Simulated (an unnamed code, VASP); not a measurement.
## Two plane-wave programs on Pd2PtS3

```
CELL_PARAMETERS angstrom
4.89520 0.00000 0.00000
-2.44760 4.23937 0.00000
0.00000 0.00000 4.66796
ATOMIC_POSITIONS crystal
Pd 0.33333 0.66667 0.50000
Pd 0.66667 0.33333 0.50000
Pt 0.00000 0.00000 0.50000
S 0.33333 0.66667 0.00000
S 0.66667 0.33333 0.00000
S 0.00000 0.00000 0.00000
```

Alike in both runs: functional PBE; k mesh 6 × 6 × 4; occupations gaussian, width 0.1 eV; no spin polarisation.

The unnamed code relaxed the structure, and its values are those at the end. VASP's run is a single point on that final structure, the one shown.

|  | VASP | unnamed code |
| --- | --- | --- |
| version | VASP 6.6.1 | unnamed code |
| potentials or method | VASP PAW PBE potentials, release 64 (Pd, Pt, S) | scalar-relativistic, plane waves, PAW |
| plane-wave cutoff (eV) | 520 | 420 |
| valence electrons in the cell | 48 | 72 |

The unnamed code gave:

```
gap on the k mesh at the Fermi level (eV) : none
pressure (GPa)                            : 0.0
```

Problem. Which values does VASP return?

Solution. gap on the k mesh at the Fermi level (eV): none; pressure (GPa): -0.2.

A gap of «none» marks a metal or a gap that the smearing closes. VASP's potentials hold 48 valence electrons a cell and the unnamed code's 72, so a difference there can come from the potentials and not from the codes.

Neither program's run includes spin-orbit coupling.

How long it took:

- unnamed code: 33 s of wall time on 1 thread of an Arm Neoverse V2, started by `dft run input.yaml --threads 1 --pin off --max-ram 2560MiB --backend cpu --events-out ev --progress --plain --runs-dir out`.

Each time is that of a single run on a shared host, so it is rough. The unnamed code's time covers its whole relaxation, of 6 steps. The unnamed code was a development build.
